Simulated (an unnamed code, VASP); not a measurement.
MgCd4S3 in VASP and in the unnamed code

```xyz
8
Lattice="4.1200 0.0000 0.0000 -2.0600 3.5680 0.0000 0.0000 0.0000 12.9000" Properties=species:S:1:pos:R:3 pbc="T T T"
Mg    0.0000    2.3787    3.3282
Cd    0.0000    0.0000    0.0000
Cd    2.0600    1.1893    6.6435
Cd    0.0000    0.0000    9.9717
Cd    0.0000    2.3787   11.4165
S     0.0000    0.0000    2.4768
S     0.0000    2.3787    5.8050
S     2.0600    1.1893    9.1332
```

Alike in both runs: task relaxation of cell and atoms; functional PBE; k mesh 5 × 5 × 2; occupations gaussian, width 0.2 eV; no spin polarisation.

|  | VASP | unnamed code |
| --- | --- | --- |
| version | VASP 6.6.1 | unnamed code |
| potentials or method | VASP PAW PBE potentials, release 64 (Mg, Cd, S) | scalar-relativistic, plane waves, PAW |
| plane-wave cutoff (eV) | 600 | 420 |
| valence electrons in the cell | 68 | 108 |

```csv
,VASP,unnamed code,unnamed code less VASP
"gap on the k mesh at the Fermi level, each at its own relaxed structure (eV)",0.36,0.47,+0.103
relaxed volume (Å³/atom),25.94,25.82,-0.120
relaxed length of the cell vector where the two differ most in proportion (Å),13.577,13.466,-0.1113
```

VASP's potentials hold 68 valence electrons a cell and the unnamed code's 108, so a difference there can come from the potentials and not from the codes.

Time and hardware:

- unnamed code: 46 s of wall time on 1 thread of an Intel Xeon Platinum 8259CL (Skylake/Cascade Lake), started by `dft run input.yaml --threads 1 --pin off --max-ram 2560MiB --backend cpu --events-out ev --progress --plain --runs-dir out`.

Each run was timed once on a shared host, so it is rough. The unnamed code's time covers its whole relaxation, of 4 steps. The unnamed code was a development build.
